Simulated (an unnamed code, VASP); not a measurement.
**As: VASP beside the unnamed code**

The input POSCAR:

```
As
1.0
    2.7036817400      0.0000000000      0.0000000000
    0.0000000000      2.7036817400      0.0000000000
    0.0000000000      0.0000000000      5.4073634900
As
2
Direct
    0.4174883800      0.4846435100      0.2429717800
    0.5825116200      0.5153564900      0.7570282200
```

INCAR.step1

```
SYSTEM = As
  PREC = Accurate
  ENCUT = 520
  EDIFF = 1E-5
  ISMEAR = -1
  SIGMA = 0.05
  LREAL = .FALSE.
  LASPH = .TRUE.
  NELM = 60
  ALGO = Normal
  ISIF = 2
  LWAVE = .TRUE.
  LCHARG = .FALSE.
  NBANDS = 12
  GGA = PE
```

The input INCAR.step2:

```
SYSTEM = As
  PREC = Accurate
  ENCUT = 520
  EDIFF = 1E-6
  ISMEAR = -1
  SIGMA = 0.05
  LREAL = .FALSE.
  LASPH = .TRUE.
  NELM = 60
  ALGO = Normal
  ISIF = 2
  LWAVE = .FALSE.
  LCHARG = .FALSE.
  GGA = PE
  LHFCALC = .TRUE.
  AEXX = 0.15
  HFSCREEN = 0.2
  PRECFOCK = Normal
  NBANDS = 12
  ISTART = 1
```

The input KPOINTS:

```
regular mesh
0
G
  5 5 3
  0 0 0
```

File input:

```
crystal:
  lattice:
    - [2.70368174, 0.0, 0.0]
    - [0.0, 2.70368174, 0.0]
    - [0.0, 0.0, 5.40736349]
  atoms:
    - { symbol: As, position: [0.41748838, 0.48464351, 0.24297178] }
    - { symbol: As, position: [0.58251162, 0.51535649, 0.75702822] }
hamiltonian:
  xc: { exchange: pbe, correlation: pbe, exx: { coeff: 0.15, omega: 0.2 } }
  pseudopotentials: { kind: paw }
kpoints:
  mp_grid: { grid: [5, 5, 3] }
scf:
  occupations: { method: fermi_dirac, width: 0.05 }
output:
  forces: true
  stress: true
  eigenvalues: true
  write_density: true
  write_potential: true
  elf: true
  volumetric_format: npy
```

Alike in both runs: task single point; functional PBE-based screened hybrid with a share of 0.15 of exact exchange and HFSCREEN = 0.2; k mesh 5 × 5 × 3; occupations fermi-dirac, width 0.05 eV; no spin polarisation.

```csv
,VASP,unnamed code
version,VASP 6.6.1,unnamed code
potentials or method,"VASP PAW PBE potentials, release 64 (As)",unnamed-code PAW
plane-wave cutoff (eV),520,420
valence electrons in the cell,10,30
```

|  | VASP | unnamed code | unnamed code less VASP |
| --- | --- | --- | --- |
| gap on the k mesh at the Fermi level (eV) | none | none | - |
| pressure (GPa) | -0.3 | -0.1 | +0.22 |
| traceless stress, the component that is largest in VASP (GPa) | -6.74 | -6.78 | -0.041 |
| rms of the force components (eV/Å) | 0.172 | 0.169 | -0.0022 |

VASP's potentials were made for PBE, not for PBE-based screened hybrid. Atom by atom the forces differ by 0.002 eV/Å (rms over components). A gap of «none» marks a metal or a gap that the smearing closes. With one functional, cell and mesh, what is left measures potentials, basis and numerics. VASP's potentials hold 10 valence electrons a cell and the unnamed code's 30, so a difference there can come from the potentials and not from the codes.

The k mesh is coarse, so the values compare programs but aren't converged.

Time and hardware:

|  | VASP | unnamed code |
| --- | --- | --- |
| wall time | not given | 16 s |
| run on | 1 core | 2 threads |
| processor | AMD EPYC 7R13 (Zen 3) | AMD EPYC 7R13 (Zen 3) |
| GPUs | none | 1 NVIDIA H100 GPU |
| launch command | `mpirun -np 1 vasp_std > vasp.out` | not recorded |

Each time is that of a single run on a host shared with other jobs, which can slow it. A run may also have computed things that aren't shown. The unnamed code was a development build. These times show the scale of the cost.
